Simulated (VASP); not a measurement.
# Sr (Pm-3m) in VASP: notebook

The runs below take Sr through single point, with revPBE.

Everything below comes from runs of VASP 6.6.1. Logs are shortened: lines on timing, memory, paths and dates and some standing lists are left out, and cuts for length are marked.

## 1. The cell of the first run

The structure is cubic, space group Pm-3m (No. 221). Conventional cell: a = 4.048 Å, b = 4.048 Å, c = 4.048 Å, α = 90.00°, β = 90.00°, γ = 90.00°. Sr (site symmetry m-3m) has 6 Sr at 4.05 Å within 5.3 Å.

This isn't the form of Sr at room conditions, which is fcc.

## 2. Single point, revPBE (66.35 Å³/atom)

Contents of INCAR:

```
SYSTEM = Sr
PREC = Accurate
ENCUT = 500
EDIFF = 1E-6
ISMEAR = -1
SIGMA = 0.1
LREAL = .False.
LASPH = .True.
NELM = 120
ALGO = Normal
ISIF = 2
LWAVE = .False.
LCHARG = .False.
GGA = RE
NBANDS = 11
GGA_COMPAT = .False.
```

Contents of KPOINTS:

```
Automatic mesh
0
Gamma
  13 13 13
  0 0 0
```

Contents of POSCAR:

```
Sr
1.0
    4.0484325473      0.0000000000      0.0000000000
    0.0000000000      4.0484325473      0.0000000000
    0.0000000000      0.0000000000      4.0484325473
Sr
1
Direct
    0.0000000000      0.0000000000      0.0000000000
```

Potentials or basis: VASP PAW PBE potentials, release 64 (Sr_sv).

On the command line:

```console
$ cat potpaw_PBE.64/Sr_sv/POTCAR > POTCAR
$ mpirun -np 1 vasp_std > vasp.out
```

OUTCAR:

```text
SYSTEM = Sr
   PREC = Accurate
   ENCUT = 500
   EDIFF = 1E-6
   ISMEAR = -1
   LREAL = .False.
   LASPH = .True.
   NELM = 120
   ISIF = 2
   GGA = RE

 ion  position               nearest neighbor table
   1  0.000  0.000  0.000-

  LATTYP: Found a simple cubic cell.
 ALAT       =     4.0484325473

  Lattice vectors:

 A1 = (   4.0484325473,   0.0000000000,   0.0000000000)
 A2 = (   0.0000000000,   4.0484325473,   0.0000000000)
 A3 = (   0.0000000000,   0.0000000000,   4.0484325473)

Analysis of symmetry for initial positions (statically):
=====================================================================
 Subroutine PRICEL returns:
 Original cell was already a primitive cell.

 Routine SETGRP: Setting up the symmetry group for a
 simple cubic supercell.

 Subroutine GETGRP returns: Found 48 space group operations
 (whereof 48 operations were pure point group operations)
 out of a pool of 48 trial point group operations.

The static configuration has the point symmetry O_h .

Analysis of symmetry for dynamics (positions and initial velocities):
=====================================================================
 Subroutine PRICEL returns:
 Original cell was already a primitive cell.

 Routine SETGRP: Setting up the symmetry group for a
 simple cubic supercell.

 Subroutine GETGRP returns: Found 48 space group operations
 (whereof 48 operations were pure point group operations)
 out of a pool of 48 trial point group operations.

The dynamic configuration has the point symmetry O_h .

 Subroutine INISYM returns: Found 48 space group operations
 (whereof 48 operations are pure point group operations),
 and found     1 'primitive' translations

----------------------------------------------------------------------------------------

                                     Primitive cell

  volume of cell :      66.3530

  direct lattice vectors                    reciprocal lattice vectors
     4.048432547  0.000000000  0.000000000     0.247009179  0.000000000  0.000000000
     0.000000000  4.048432547  0.000000000     0.000000000  0.247009179  0.000000000
     0.000000000  0.000000000  4.048432547     0.000000000  0.000000000  0.247009179

  length of vectors
     4.048432547  4.048432547  4.048432547     0.247009179  0.247009179  0.247009179

  position of ions in fractional coordinates (direct lattice)
     0.000000000  0.000000000  0.000000000

  ion indices of the primitive-cell ions
   primitive index   ion index
                 1           1

----------------------------------------------------------------------------------------

 KPOINTS: Automatic mesh

Automatic generation of k-mesh.
 Grid dimensions read from file:
 generate k-points for:   13   13   13

 Generating k-lattice:

  Cartesian coordinates                     Fractional coordinates (reciprocal lattice)
     0.019000706  0.000000000  0.000000000     0.076923077  0.000000000  0.000000000
     0.000000000  0.019000706  0.000000000     0.000000000  0.076923077  0.000000000
     0.000000000  0.000000000  0.019000706     0.000000000  0.000000000  0.076923077

  Length of vectors
     0.019000706  0.019000706  0.019000706

  Shift w.r.t. Gamma in fractional coordinates (k-lattice)
     0.000000000  0.000000000  0.000000000

 Subroutine IBZKPT returns following result:
 ===========================================

 Found     84 irreducible k-points:

 Following reciprocal coordinates:
            Coordinates               Weight
  0.000000  0.000000  0.000000      1.000000
  0.076923  0.000000  0.000000      6.000000
  0.153846  0.000000  0.000000      6.000000
  0.230769  0.000000  0.000000      6.000000
  0.307692  0.000000  0.000000      6.000000
  0.384615  0.000000  0.000000      6.000000
[... 16 lines left out ...]
  0.307692  0.307692  0.000000     12.000000
  0.384615  0.307692  0.000000     24.000000
 [... further k-points ...]
   k-points           NKPTS =     84   k-points in BZ     NKDIM =     84   number of bands    NBANDS=     11
   number of dos      NEDOS =    301   number of ions     NIONS =      1
   total plane-waves  NPLWV =  27000
   dimension x,y,z NGX =    30 NGY =   30 NGZ =   30
   dimension x,y,z NGXF=    60 NGYF=   60 NGZF=   60
   ions per type =               1
   NGX,Y,Z   is equivalent  to a cutoff of  12.32, 12.32, 12.32 a.u.
   NGXF,Y,Z  is equivalent  to a cutoff of  24.64, 24.64, 24.64 a.u.
 SYSTEM =  Sr
   PREC   = accura    normal or accurate (medium, high low for compatibility)
   ISTART =      0    job   : 0-new  1-cont  2-samecut
   ICHARG =      2    charge: 1-file 2-atom 10-const
   ISPIN  =      1    spin polarized calculation?
   LNONCOLLINEAR =      F non collinear calculations
   LSORBIT =      F    spin-orbit coupling
   LASPH  =      T    aspherical Exc in radial PAW
   ENCUT  =  500.0 eV  36.75 Ry    6.06 a.u.   7.38  7.38  7.38*2*pi/ulx,y,z
   NELM   =    120;   NELMIN=  2; NELMDL= -5     # of ELM steps
   EDIFF  = 0.1E-05   stopping-criterion for ELM
   LREAL  =      F    real-space projection
   EDIFFG = 0.1E-04   stopping-criterion for IOM
   NSW    =      0    number of steps for IOM
   IBRION =     -1    ionic relax: 0-MD 1-quasi-New 2-CG
   NFREE  =      0    steps in history (QN), initial steepest desc. (CG)
   ISIF   =      2    stress and relaxation
   ISYM   =      2    0-nonsym 1-usesym 2-fastsym
   POTIM  = 0.5000    time-step for ionic-motion
   TEBEG  =    0.0;   TEEND  =   0.0 temperature during run
   PSTRESS=    0.0 pullay stress
   NELECT =      10.0000    total number of electrons
   NUPDOWN=      -1.0000    fix difference up-down
   EMIN   =  10.00;   EMAX   =-10.00  energy-range for DOS
   EFERMI =   0.00;   METHOD = LEGACY
   ISMEAR =    -1;   SIGMA  =   0.10  broadening in eV -4-tet -1-fermi 0-gaus
   EFERMI_NEDOS =   21; number of points for ismear=-14 and -15
   IALGO  =     38    algorithm
   IMIX   =      4    mixing-type and parameters
     AMIX     =   0.40;   BMIX     =  1.00
     AMIX_MAG =   1.60;   BMIX_MAG =  1.00
  volume/ion in A,a.u.               =      66.35       447.77
  Fermi-wavevector in a.u.,A,eV,Ry     =   0.871207  1.646342 10.326839  0.759001
  Thomas-Fermi vector in A             =   1.990282
   LORBIT       =      0    0 simple, 1 ext, 2 COOP (PROOUT), +10 PAW based schemes
   GGA     = RE    functional components
   LHFCALC =     F    Hartree Fock is set to
   AEXX    =    0.0000 exact exchange contribution
   IVDW    =     0    specifies the selected vdW correction
   LEPSILON=     F    determine dielectric tensor
   LRPA    =     F    only Hartree local field effects (RPA)
 non-spin polarized calculation
  energy-cutoff  :      500.00
  volume of cell :       66.35
 maximum number of plane-waves:      1743
 NGX is ok and might be reduce to    30

 number of electron      10.0000000 magnetization

 number of electron       9.9999999 magnetization

 Free energy of the ion-electron system (eV)
  ---------------------------------------------------
  ext. energy  EPLUGINS =         0.00000000
  ---------------------------------------------------
  free energy    TOTEN  =        -1.10760950 eV

  energy without entropy =       -1.05974880  energy(sigma->0) =       -1.08367915

 E-fermi :   0.9418     XC(G=0):  -6.7094

 val. band max:        0.8615564598   @ k =   0.4615   0.2308   0.0769
 cond. band min:       0.9463847720   @ k =   0.4615   0.3846   0.2308
 fundamental gap:      0.0848283122
 Fermi energy:         0.9417617225

 k-point     1 :       0.0000    0.0000    0.0000
  band No.  band energies     occupation
      1     -36.1814      2.00000
      2     -18.0692      2.00000
      3     -18.0692      2.00000
      4     -18.0692      2.00000
      5      -2.2585      2.00000
      6       1.7216      0.00082
      7       1.7216      0.00082
      8       5.3230      0.00000
      9       5.3230      0.00000
     10       5.3230      0.00000
     11       7.5007      0.00000

 k-point     2 :       0.0769    0.0000    0.0000
  band No.  band energies     occupation
      1     -36.1808      2.00000
      2     -18.0788      2.00000
      3     -18.0684      2.00000
      4     -18.0684      2.00000
      5      -2.1912      2.00000
      6       1.7441      0.00066
      7       1.7459      0.00064
      8       5.1662      0.00000
      9       5.1662      0.00000
     10       5.3315      0.00000
     11       7.1239      0.00000

 k-point     3 :       0.1538    0.0000    0.0000
  band No.  band energies     occupation
      1     -36.1794      2.00000
      2     -18.1056      2.00000
      3     -18.0661      2.00000
      4     -18.0661      2.00000
      5      -1.9938      2.00000
      6       1.7823      0.00045
      7       1.8152      0.00032
      8       4.8227      0.00000
      9       4.8227      0.00000
     10       5.3555      0.00000
     11       6.4669      0.00000

 k-point     4 :       0.2308    0.0000    0.0000
  band No.  band energies     occupation
      1     -36.1774      2.00000
      2     -18.1430      2.00000
      3     -18.0630      2.00000
      4     -18.0630      2.00000
      5      -1.6799      2.00000
      6       1.7481      0.00063
      7       1.9185      0.00011
      8       4.4549      0.00000
      9       4.4549      0.00000
     10       5.3898      0.00000
     11       5.9732      0.00000

 k-point     5 :       0.3077    0.0000    0.0000
  band No.  band energies     occupation
      1     -36.1752      2.00000
      2     -18.1822      2.00000
      3     -18.0597      2.00000
      4     -18.0597      2.00000
      5      -1.2709      2.00000
      6       1.5370      0.00519
      7       2.0364      0.00004
      8       4.1419      0.00000
      9       4.1419      0.00000
     10       5.4268      0.00000
     11       5.8256      0.00000
[... 211 lines left out ...]
 k-point    21 :       0.3846    0.2308    0.0000
  band No.  band energies     occupation
      1     -36.1695      2.00000
      2     -18.2061      2.00000
      3     -18.1284      2.00000
      4     -18.0510      2.00000
      5      -0.2682      1.99999
      6       1.3036      0.05224
      7       2.4182      0.00000
      8       3.2704      0.00000
      9       4.0594      0.00000
     10       4.7464      0.00000
     11       6.2934      0.00000

 k-point    22 :       0.4615    0.2308    0.0000
  band No.  band energies     occupation
      1     -36.1685      2.00000
      2     -18.2239      2.00000
      3     -18.1266      2.00000
      4     -18.0494      2.00000
      5       0.2127      1.99864
      6       0.8254      1.52386
      7       2.5269      0.00000
      8       3.2435      0.00000
      9       3.9524      0.00000
     10       4.7731      0.00000
     11       6.3201      0.00000

 k-point    23 :       0.3077    0.3077    0.0000
  band No.  band energies     occupation
      1     -36.1691      2.00000
      2     -18.1716      2.00000
      3     -18.1685      2.00000
      4     -18.0504      2.00000
      5      -0.3552      2.00000
      6       1.6288      0.00207
      7       2.3907      0.00000
      8       3.1397      0.00000
      9       4.2678      0.00000
     10       4.4783      0.00000
     11       6.5119      0.00000

 k-point    24 :       0.3846    0.3077    0.0000
  band No.  band energies     occupation
      1     -36.1673      2.00000
      2     -18.2016      2.00000
      3     -18.1664      2.00000
      4     -18.0478      2.00000
      5       0.0656      1.99969
      6       1.3496      0.03329
      7       2.5380      0.00000
      8       3.0947      0.00000
      9       4.1377      0.00000
     10       4.4583      0.00000
     11       6.3581      0.00000

 [... further k-points ...]

------------------------ aborting loop because EDIFF is reached ----------------------------------------

  FORCE on cell =-STRESS in cart. coord.  units (eV):
  Direction    XX          YY          ZZ          XY          YZ          ZX
  --------------------------------------------------------------------------------------
  -------------------------------------------------------------------------------------
  Total       -0.1927326     -0.1927326     -0.1927326      0.0000000     -0.0000000      0.0000000
  in kB       -4.6537713     -4.6537713     -4.6537713      0.0000000     -0.0000000      0.0000000
  external PRESSURE =      -4.6537713 kB  Pullay stress =       0.0000000 kB

 VOLUME and BASIS-vectors are now :
 -----------------------------------------------------------------------------
  energy-cutoff  :      500.00
  volume of cell :       66.35
      direct lattice vectors                 reciprocal lattice vectors
     4.048432547  0.000000000  0.000000000     0.247009179  0.000000000  0.000000000
     0.000000000  4.048432547  0.000000000     0.000000000  0.247009179  0.000000000
     0.000000000  0.000000000  4.048432547     0.000000000  0.000000000  0.247009179

 POSITION                                       TOTAL-FORCE (eV/Angst)
 -----------------------------------------------------------------------------------
      0.00000      0.00000      0.00000         0.000000      0.000000      0.000000
 -----------------------------------------------------------------------------------
    total drift:                               -0.000000      0.000000     -0.000000

  FREE ENERGIE OF THE ION-ELECTRON SYSTEM (eV)
  ---------------------------------------------------
  free  energy   TOTEN  =        -1.1076094952 eV

  energy  without entropy=       -1.0597488034  energy(sigma->0) =       -1.08367915
```

Run time: 30 s. Hardware: 1 thread of Intel Xeon (Emerald Rapids), shared host; peak memory 0.2 GiB.

Results:

```
Free energy            : -1.1076 eV
Pressure               : -0.5 GPa
Band gap on the k mesh : zero (bands 5 and 6 overlap by 0.81 eV)
```

Caveat: the PAW data sets were made with another functional, which shifts forces and pressure a little.

(Continued in part 2 of 2.)

The gap in the log of VASP goes by the Fermi energy; the results here count the filled bands.